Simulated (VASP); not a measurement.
RuBrCl, a slab with vacuum:

```
CELL_PARAMETERS angstrom
3.52440 0.00000 0.00000
-1.76220 3.05222 0.00000
0.00000 0.00000 30.41436
ATOMIC_POSITIONS crystal
Ru 0.33333 0.66667 0.29009
Cl 0.66667 0.33333 0.34938
Br 0.66667 0.33333 0.24827
```

Base run:

- Program: VASP 6.6.1
- Functional: PBE
- Potentials or basis: VASP PAW PBE potentials, release 64 (Ru_pv, Cl, Br)
- Cutoff: 520 eV
- k mesh: 12 × 12 × 1
- Occupations: gaussian, width 0.01 eV
- Spin: no spin polarisation

Its results: band gap on the k mesh 0.40 eV (least direct gap 0.67 eV); largest force 0.139 eV/Å.

The run is repeated on the same cell with these changes: functional from PBE to r2SCAN. What comes out?

Band gap on the k mesh 0.62 eV (least direct gap 0.88 eV); largest force 0.028 eV/Å.

Caveats: semilocal functionals underestimate gaps, and a narrow one can read as zero; the PAW data sets were made with another functional, which shifts forces and pressure a little (at least some runs).

A k mesh can miss the band edges.

Wall time of the runs with 3 atoms in the input: PBE single point, 3.8 min; r2SCAN single point, 15 min. They ran on one MPI rank of Intel Xeon Platinum 8259CL (Skylake/Cascade Lake). Launch command: `mpirun -np 1 vasp_std > vasp.out`. Each time covers all that its run computed. The hosts were shared, so the times are rough.
